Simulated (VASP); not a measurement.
Zn: single point with PBE

The system is Zn.

```
Zn
1.0
     2.67000    0.00000    0.00000
    -1.33500    2.31229    0.00000
     0.00000    0.00000    4.96600
Zn
2
Cartesian
  0.0000 1.5415 1.2415
  1.3350 0.7708 3.7245
```

```
Program             : VASP 6.6.1
Task                : single point
Functional          : PBE
Potentials or basis : VASP PAW PBE potentials, release 64 (Zn)
Cutoff              : 500 eV
k mesh              : 14 × 14 × 7
Occupations         : fermi-dirac, width 0.1 eV
Spin                : no spin polarisation
```

The pressure is -0.5 GPa and the band gap on the k mesh is zero (bands 12 and 13 overlap by 4.48 eV).

Stress tensor (GPa, compression positive):
```
-0.31  0.00  0.00
 0.00 -0.31  0.00
 0.00  0.00 -0.77
```

Levels at points of the mesh, in eV from the Fermi level:
```
           k point  band 9  band 10  band 11  band 12  band 13  band 14  band 15  band 16
(0.00, 0.00, 0.00)   -7.28    -7.08    -7.08    -3.59    -3.06    13.49    17.13    17.37
(0.50, 0.00, 0.00)   -6.90    -6.88    -2.80    -2.14     2.60     3.54     4.04     5.69
```

Run time: 30 s on 1 thread of Intel(R) Xeon(R) Processor (Emerald Rapids), on a shared host, peak memory 0.16 GiB.
